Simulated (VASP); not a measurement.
Here is a VASP 6.6.1 calculation.

The input INCAR:

```
PREC     = Accurate       # precision mode
ENCUT    = 520            # plane-wave cutoff, eV
EDIFF    = 1E-6           # SCF threshold, eV
ISMEAR   = 0              # smearing method
SIGMA    = 0.1            # smearing width, eV
LREAL    = False          # projectors in reciprocal space
LASPH    = True           # aspherical terms in the spheres
NELM     = 100            # most SCF steps
ALGO     = Normal         # electronic algorithm
ISIF     = 2              # what is computed and relaxed
LWAVE    = False          # write WAVECAR
LCHARG   = False          # write CHGCAR
GGA      = PS             # functional
NBANDS   = 26             # bands
```

File KPOINTS:

```
Automatic mesh
0
Gamma
  15 15 18
```

The input POSCAR:

```
Mn
1.0
    3.8520834713      0.0000000000      0.0000000000
   -1.9260417356      3.3360021436      0.0000000000
    0.0000000000      0.0000000000      2.4243543901
Mn
3
Direct
    0.0000000000      0.0000000000      0.0000000000
    0.3333333333      0.6666666667      0.5000000000
    0.6666666667      0.3333333333      0.5000000000
```

Potentials or basis: VASP PAW PBE potentials, release 64 (Mn_pv).

Launch:

```sh
$ cat potpaw_PBE.64/Mn_pv/POTCAR > POTCAR
$ mpirun -np 1 vasp_std > vasp.out
```

**Question.** Predict the pressure.

**Answer.** 0.2 GPa.

**Question.** Predict the band gap on the k mesh.

**Answer.** Zero (an odd number of electrons rules out a gap without spin polarisation).

Stress tensor (GPa, compression positive):
```
0.24 0.00 0.00
0.00 0.24 0.00
0.00 0.00 0.07
```

Caveat: the PAW data sets were made with another functional, which shifts forces and pressure a little; the run has no spin polarisation. Spin polarisation is off, so any magnetic state and its effect on volume and gap are missing.

Run time: the PBEsol single point behind this (3 atoms in its input) took 4.7 min on one MPI rank of Intel Xeon Platinum 8259CL (Skylake/Cascade Lake). The host was shared with other jobs, which can slow a run.
